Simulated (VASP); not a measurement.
# Al6N in VASP: a series of runs

Al6N is run at these levels: PBE; tasks: single point.

Everything below comes from runs of VASP 6.6.1. Logs are shortened: lines on timing, memory, paths and dates and some standing lists are left out, and cuts for length are marked.

**1. The cell of the first run**

The cell holds a slab with vacuum, 14 atoms: a = 5.714 Å, b = 5.714 Å, c = 21.201 Å, α = 90.00°, β = 90.00°, γ = 120.00°.

**2. Single point, PBE**

The input, INCAR:

```
SYSTEM = Al6N
PREC     = Accurate       ! precision mode
ENCUT    = 520            ! plane-wave cutoff, eV
EDIFF    = 1E-6           ! SCF threshold, eV
ISMEAR   = 0              ! smearing method
SIGMA    = 0.1            ! smearing width, eV
LREAL    = .FALSE.        ! projectors in reciprocal space
LASPH    = .TRUE.         ! aspherical terms in the spheres
NELM     = 100            ! most SCF steps
ALGO     = Normal         ! electronic algorithm
ISIF     = 2              ! what is computed and relaxed
LWAVE    = .FALSE.        ! write WAVECAR
LCHARG   = .TRUE.         ! write CHGCAR
LDIPOL   = .TRUE.       
IDIPOL   = 3            
DIPOL    = 0.5 0.5 0.344
GGA      = PE             ! functional
LELF     = .TRUE.         ! ELF
LVHAR    = .TRUE.       
LVACPOTAV= .TRUE.       
NBANDS   = 36             ! bands
```

The input, KPOINTS:

```
Automatic mesh
0
G
  6 6 1
  0 0 0
```

The input, POSCAR:

```
Al6N
1.0
    5.7135165839      0.0000000000      0.0000000000
   -2.8567582919      4.9480505066      0.0000000000
    0.0000000000      0.0000000000     21.2013781942
Al N
12 2
Direct
    0.3333333333      0.1666666667      0.1886669802
    0.3333333333      0.6666666667      0.1886669802
    0.8333333333      0.1666666667      0.1886669802
    0.8333333333      0.6666666667      0.1886669802
    0.1666666667      0.3333333333      0.2971844467
    0.1666666667      0.8333333333      0.2971844467
    0.6666666667      0.3333333333      0.2971844467
    0.6666666667      0.8333333333      0.2971844467
    0.0000000000      0.0000000000      0.4056990124
    0.0000000000      0.5000000000      0.4056990124
    0.5000000000      0.0000000000      0.4056990124
    0.5000000000      0.5000000000      0.4056990124
    0.2500000000      0.1666666667      0.6000777406
    0.2500000000      0.1666666667      0.6520686180
```

Potentials or basis: VASP PAW PBE potentials, release 64 (Al, N).

Started as:

```sh
$ cat potpaw_PBE.64/Al/POTCAR potpaw_PBE.64/N/POTCAR > POTCAR
$ mpirun -np 1 vasp_std > vasp.out
```

OUTCAR:

```text
SYSTEM = Al6N
   PREC = Accurate
   ENCUT = 520
   EDIFF = 1E-6
   ISMEAR = 0
   LREAL = .FALSE.
   LASPH = .TRUE.
   NELM = 100
   ISIF = 2
   GGA = PE

 ion  position               nearest neighbor table
   1  0.333  0.167  0.189-   5 2.83   6 2.83   7 2.83   2 2.86   2 2.86   3 2.86   3 2.86   4 2.86
                             4 2.86
   2  0.333  0.667  0.189-   6 2.83   5 2.83   8 2.83   1 2.86   1 2.86   4 2.86   4 2.86   3 2.86
                             3 2.86
   3  0.833  0.167  0.189-   7 2.83   8 2.83   5 2.83   4 2.86   4 2.86   1 2.86   1 2.86   2 2.86
                             2 2.86
   4  0.833  0.667  0.189-   8 2.83   7 2.83   6 2.83   3 2.86   3 2.86   2 2.86   2 2.86   1 2.86
                             1 2.86
   5  0.167  0.333  0.297-   9 2.83  12 2.83  10 2.83   1 2.83   2 2.83   3 2.83   6 2.86   6 2.86
                             7 2.86   7 2.86   8 2.86   8 2.86
   6  0.167  0.833  0.297-  10 2.83  11 2.83   9 2.83   2 2.83   1 2.83   4 2.83   5 2.86   5 2.86
                             8 2.86   8 2.86   7 2.86   7 2.86
   7  0.667  0.333  0.297-  11 2.83  10 2.83  12 2.83   3 2.83   4 2.83   1 2.83   8 2.86   8 2.86
                             5 2.86   5 2.86   6 2.86   6 2.86
   8  0.667  0.833  0.297-  12 2.83   9 2.83  11 2.83   4 2.83   3 2.83   2 2.83   7 2.86   7 2.86
                             6 2.86   6 2.86   5 2.86   5 2.86
   9  0.000  0.000  0.406-   5 2.83   8 2.83   6 2.83  10 2.86  10 2.86  11 2.86  11 2.86  12 2.86
                            12 2.86
  10  0.000  0.500  0.406-   6 2.83   7 2.83   5 2.83   9 2.86   9 2.86  12 2.86  12 2.86  11 2.86
                            11 2.86
  11  0.500  0.000  0.406-   7 2.83   6 2.83   8 2.83  12 2.86  12 2.86   9 2.86   9 2.86  10 2.86
                            10 2.86
  12  0.500  0.500  0.406-   8 2.83   5 2.83   7 2.83  11 2.86  11 2.86  10 2.86  10 2.86   9 2.86
                             9 2.86
  13  0.250  0.167  0.600-  14 1.10
  14  0.250  0.167  0.652-  13 1.10

  LATTYP: Found a hexagonal cell.
 ALAT       =     5.7135165839
 C/A-ratio  =     3.7107406416

  Lattice vectors:

 A1 = (   5.7135165839,   0.0000000000,   0.0000000000)
 A2 = (  -2.8567582919,   4.9480505066,   0.0000000000)
 A3 = (   0.0000000000,   0.0000000000,  21.2013781942)

Analysis of symmetry for initial positions (statically):
=====================================================================
 Subroutine PRICEL returns:
 Original cell was already a primitive cell.

 Routine SETGRP: Setting up the symmetry group for a
 hexagonal supercell.

 Subroutine GETGRP returns: Found  1 space group operations
 (whereof  1 operations were pure point group operations)
 out of a pool of 24 trial point group operations.

The static configuration has the point symmetry C_1 .

Analysis of symmetry for dynamics (positions and initial velocities):
=====================================================================
 Subroutine PRICEL returns:
 Original cell was already a primitive cell.

 Routine SETGRP: Setting up the symmetry group for a
 hexagonal supercell.

 Subroutine GETGRP returns: Found  1 space group operations
 (whereof  1 operations were pure point group operations)
 out of a pool of 24 trial point group operations.

The dynamic configuration has the point symmetry C_1 .

 Subroutine INISYM returns: Found  1 space group operations
 (whereof  1 operations are pure point group operations),
 and found     1 'primitive' translations

----------------------------------------------------------------------------------------

                                     Primitive cell

  volume of cell :     599.3793

  direct lattice vectors                    reciprocal lattice vectors
     5.713516584  0.000000000  0.000000000     0.175023558  0.101049898  0.000000000
    -2.856758292  4.948050507  0.000000000     0.000000000  0.202099796  0.000000000
     0.000000000  0.000000000 21.201378194     0.000000000  0.000000000  0.047166745

  length of vectors
     5.713516584  5.713516584 21.201378194     0.202099796  0.202099796  0.047166745

  position of ions in fractional coordinates (direct lattice)
     0.333333333  0.166666667  0.188666980
     0.333333333  0.666666667  0.188666980
     0.833333333  0.166666667  0.188666980
     0.833333333  0.666666667  0.188666980
     0.166666667  0.333333333  0.297184447
     0.166666667  0.833333333  0.297184447
     0.666666667  0.333333333  0.297184447
[... 45 lines left out ...]

 Subroutine IBZKPT returns following result:
 ===========================================

 Found     20 irreducible k-points:

 Following reciprocal coordinates:
            Coordinates               Weight
  0.000000  0.000000  0.000000      1.000000
  0.166667 -0.000000  0.000000      2.000000
  0.000000  0.166667  0.000000      2.000000
 -0.166667  0.166667  0.000000      2.000000
  0.333333 -0.000000  0.000000      2.000000
  0.000000  0.333333  0.000000      2.000000
[... 12 lines left out ...]
  0.500000 -0.166667  0.000000      2.000000
  0.333333  0.333333  0.000000      2.000000
   k-points           NKPTS =     20   k-points in BZ     NKDIM =     20   number of bands    NBANDS=     36
   number of dos      NEDOS =    301   number of ions     NIONS =     14
   total plane-waves  NPLWV = 282240
   dimension x,y,z NGX =    42 NGY =   42 NGZ =  160
   dimension x,y,z NGXF=    84 NGYF=   84 NGZF=  320
   ions per type =              12   2
   NGX,Y,Z   is equivalent  to a cutoff of  12.22, 12.22, 12.55 a.u.
   NGXF,Y,Z  is equivalent  to a cutoff of  24.44, 24.44, 25.09 a.u.
 SYSTEM =  Al6N
   PREC   = accura    normal or accurate (medium, high low for compatibility)
   ISTART =      0    job   : 0-new  1-cont  2-samecut
   ICHARG =      2    charge: 1-file 2-atom 10-const
   ISPIN  =      1    spin polarized calculation?
   LNONCOLLINEAR =      F non collinear calculations
   LSORBIT =      F    spin-orbit coupling
   LASPH  =      T    aspherical Exc in radial PAW
   ENCUT  =  520.0 eV  38.22 Ry    6.18 a.u.  10.62 10.62 39.42*2*pi/ulx,y,z
   NELM   =    100;   NELMIN=  2; NELMDL= -5     # of ELM steps
   EDIFF  = 0.1E-05   stopping-criterion for ELM
   LREAL  =      F    real-space projection
   EDIFFG = 0.1E-04   stopping-criterion for IOM
   NSW    =      0    number of steps for IOM
   IBRION =     -1    ionic relax: 0-MD 1-quasi-New 2-CG
   NFREE  =      0    steps in history (QN), initial steepest desc. (CG)
   ISIF   =      2    stress and relaxation
   ISYM   =      2    0-nonsym 1-usesym 2-fastsym
   POTIM  = 0.5000    time-step for ionic-motion
   TEBEG  =    0.0;   TEEND  =   0.0 temperature during run
   PSTRESS=    0.0 pullay stress
   NELECT =      46.0000    total number of electrons
   NUPDOWN=      -1.0000    fix difference up-down
   EMIN   =  10.00;   EMAX   =-10.00  energy-range for DOS
   EFERMI =   0.00;   METHOD = LEGACY
   ISMEAR =     0;   SIGMA  =   0.10  broadening in eV -4-tet -1-fermi 0-gaus
   EFERMI_NEDOS =   21; number of points for ismear=-14 and -15
   IALGO  =     38    algorithm
   IMIX   =      4    mixing-type and parameters
     AMIX     =   0.40;   BMIX     =  1.00
     AMIX_MAG =   1.60;   BMIX_MAG =  1.00
  volume/ion in A,a.u.               =      42.81       288.92
  Fermi-wavevector in a.u.,A,eV,Ry     =   0.695708  1.314697  6.585347  0.484009
  Thomas-Fermi vector in A             =   1.778555
   LORBIT       =      0    0 simple, 1 ext, 2 COOP (PROOUT), +10 PAW based schemes
   GGA     = PE    functional components
   LHFCALC =     F    Hartree Fock is set to
   AEXX    =    0.0000 exact exchange contribution
   IVDW    =     0    specifies the selected vdW correction
   LEPSILON=     F    determine dielectric tensor
   LRPA    =     F    only Hartree local field effects (RPA)
 non-spin polarized calculation
 Gauss-broadening in eV      SIGMA  =   0.10
  energy-cutoff  :      520.00
  volume of cell :      599.38
 maximum number of plane-waves:     16171
   NGX = 21   NGY = 21   NGZ = 79

 dipolmoment           0.000000      0.000000     -0.000864 electrons x Angstroem

 number of electron      46.0000000 magnetization

 dipolmoment           0.000000      0.000000      0.002885 electrons x Angstroem

 Free energy of the ion-electron system (eV)
  ---------------------------------------------------
  ext. energy  EPLUGINS =         0.00000000
  ---------------------------------------------------
  free energy    TOTEN  =       -58.77929758 eV

  energy without entropy =      -58.74792428  energy(sigma->0) =      -58.76361093

 E-fermi :   0.3466     XC(G=0):  -4.8297

 val. band max:        0.3287855206   @ k =   0.3333   0.1667   0.0000
 cond. band min:       0.3953179074   @ k =  -0.1667   0.3333   0.0000
 fundamental gap:      0.0665323868
 Fermi energy:         0.3465847740

 k-point     1 :       0.0000    0.0000    0.0000
  band No.  band energies     occupation
      1     -24.2315      2.00000
      2     -10.2268      2.00000
      3      -9.3497      2.00000
      4      -8.5174      2.00000
      5      -7.4931      2.00000
      6      -7.4929      2.00000
[... 749 lines left out ...]
     34       3.1703      0.00000
     35       3.6868      0.00000
 [bands above 35 left out]

------------------------ aborting loop because EDIFF is reached ----------------------------------------

  FORCE on cell =-STRESS in cart. coord.  units (eV):
  Direction    XX          YY          ZZ          XY          YZ          ZX
  --------------------------------------------------------------------------------------
  -------------------------------------------------------------------------------------
  Total       -2.8189144     -2.8197401      1.7736590      0.0033911      0.0003351     -0.0025851
  in kB       -7.5351301     -7.5373374      4.7410986      0.0090646      0.0008956     -0.0069102
  external PRESSURE =      -3.4437896 kB  Pullay stress =       0.0000000 kB

 VOLUME and BASIS-vectors are now :
 -----------------------------------------------------------------------------
  energy-cutoff  :      520.00
  volume of cell :      599.38
      direct lattice vectors                 reciprocal lattice vectors
     5.713516584  0.000000000  0.000000000     0.175023558  0.101049898  0.000000000
    -2.856758292  4.948050507  0.000000000     0.000000000  0.202099796  0.000000000
     0.000000000  0.000000000 21.201378194     0.000000000  0.000000000  0.047166745

 POSITION                                       TOTAL-FORCE (eV/Angst)
 -----------------------------------------------------------------------------------
      1.42838      0.82468      4.00000        -0.001052     -0.000061      0.002931
     -0.00000      3.29870      4.00000        -0.000309     -0.000428      0.003939
      4.28514      0.82468      4.00000         0.000576      0.000449      0.003665
      2.85676      3.29870      4.00000         0.000573      0.000023      0.003560
      0.00000      1.64935      6.30072         0.001756     -0.001739     -0.002417
     -1.42838      4.12338      6.30072        -0.000924      0.002093     -0.001445
      2.85676      1.64935      6.30072        -0.001683     -0.000656     -0.000965
      1.42838      4.12338      6.30072         0.001250      0.000104      0.002508
      0.00000      0.00000      8.60138         0.003545      0.002521     -0.002437
     -1.42838      2.47403      8.60138         0.000929     -0.000281     -0.002587
      2.85676      0.00000      8.60138        -0.003854      0.002504     -0.003070
      1.42838      2.47403      8.60138        -0.000220     -0.004499     -0.003049
      0.95225      0.82468     12.72248        -0.000893     -0.000013     -1.745935
      0.95225      0.82468     13.82475         0.000306     -0.000018      1.745303
 -----------------------------------------------------------------------------------
    total drift:                               -0.000080      0.000016     -0.000993

  FREE ENERGIE OF THE ION-ELECTRON SYSTEM (eV)
  ---------------------------------------------------
  free  energy   TOTEN  =       -58.7792975759 eV

  energy  without entropy=      -58.7479242765  energy(sigma->0) =      -58.76361093

 vacuum level on the upper side and lower side of the slab         4.283         4.265
```

Wall time 34 min (1 thread of Intel Xeon 8259CL, shared host); peak memory 0.76 GiB.

What came out:

```
Free energy            : -58.7793 eV
Largest force          : 1.746 eV/Å
Band gap on the k mesh : zero (bands 23 and 24 overlap by 1.02 eV)
```

Forces in eV/Å, atoms in the order of the input:
```
Al  -0.001  0.000  0.003
Al   0.000  0.000  0.004
Al   0.001  0.000  0.004
Al   0.001  0.000  0.004
Al   0.002 -0.002 -0.002
Al  -0.001  0.002 -0.001
Al  -0.002 -0.001 -0.001
Al   0.001  0.000  0.003
Al   0.004  0.003 -0.002
Al   0.001  0.000 -0.003
Al  -0.004  0.003 -0.003
Al   0.000 -0.004 -0.003
N   -0.001  0.000 -1.746
N    0.000  0.000  1.745
```

Caveat: the standard files for N, O and F lose accuracy on very short bonds.

**3. Single point, PBE**

The input, INCAR:

```
SYSTEM = Al6N
ALGO = Normal ; DIPOL = 0.5 0.5 0.344
EDIFF = 1E-6 ; ENCUT = 520
GGA = PE ; IDIPOL = 3
ISIF = 2 ; ISMEAR = -4
LASPH = .TRUE. ; LCHARG = .TRUE.
LDIPOL = .TRUE. ; LELF = .TRUE.
LREAL = .FALSE. ; LVACPOTAV = .TRUE.
LVHAR = .TRUE. ; LWAVE = .FALSE.
NBANDS = 36 ; NELM = 100
PREC = Accurate ; SIGMA = 0.1
```

The input, KPOINTS:

```
k-points
0
G
  6 6 1
  0 0 0
```

POSCAR is that of step 2.

Potentials or basis: VASP PAW PBE potentials, release 64 (Al, N).

Started as:

```sh
$ cat potpaw_PBE.64/Al/POTCAR potpaw_PBE.64/N/POTCAR > POTCAR
$ mpirun -np 1 vasp_std > vasp.out
```

It took 40 min on 1 thread of Intel Xeon 8259CL, shared host; peak memory 0.76 GiB.

The run converged. Its results:

| Property | Result |
| --- | --- |
| Free energy | -58.6102 eV |
| Largest force | 1.747 eV/Å |
| Band gap on the k mesh | zero (bands 23 and 24 overlap by 1.02 eV) |

Forces on the atoms (eV/Å):
```
Al   0.003  0.001 -0.070
Al   0.006  0.007 -0.075
Al  -0.007 -0.006 -0.074
Al  -0.006 -0.001 -0.073
Al  -0.005  0.003  0.000
Al   0.000 -0.006  0.000
Al   0.006  0.003  0.002
Al   0.000  0.000 -0.003
Al  -0.006 -0.006  0.073
Al  -0.005 -0.001  0.080
Al   0.007  0.001  0.071
Al   0.007  0.006  0.072
N   -0.001  0.000 -1.747
N    0.000  0.000  1.745
```

Levels at points of the mesh, in eV from the Fermi level:
```csv
k point,band 19,band 20,band 21,band 22,band 23,band 24,band 25,band 26,band 27,band 28
"(0.00, 0.00, 0.00)",-2.67,-2.67,-2.67,-0.32,-0.32,-0.32,-0.08,-0.08,-0.08,0.59
"(0.50, 0.00, 0.00)",-1.57,-0.45,-0.44,-0.17,-0.17,1.00,1.00,1.37,1.39,1.64
"(0.00, 0.50, 0.00)",-1.57,-0.45,-0.44,-0.17,-0.17,1.00,1.00,1.37,1.39,1.64
"(0.50, 0.50, 0.00)",-1.57,-0.45,-0.45,-0.17,-0.17,1.00,1.00,1.37,1.39,1.64
```

Caveat: the standard files for N, O and F lose accuracy on very short bonds; tetrahedron occupations give inexact forces and stress in metals.

The gap in the log of VASP goes by the Fermi energy; the results here count the filled bands.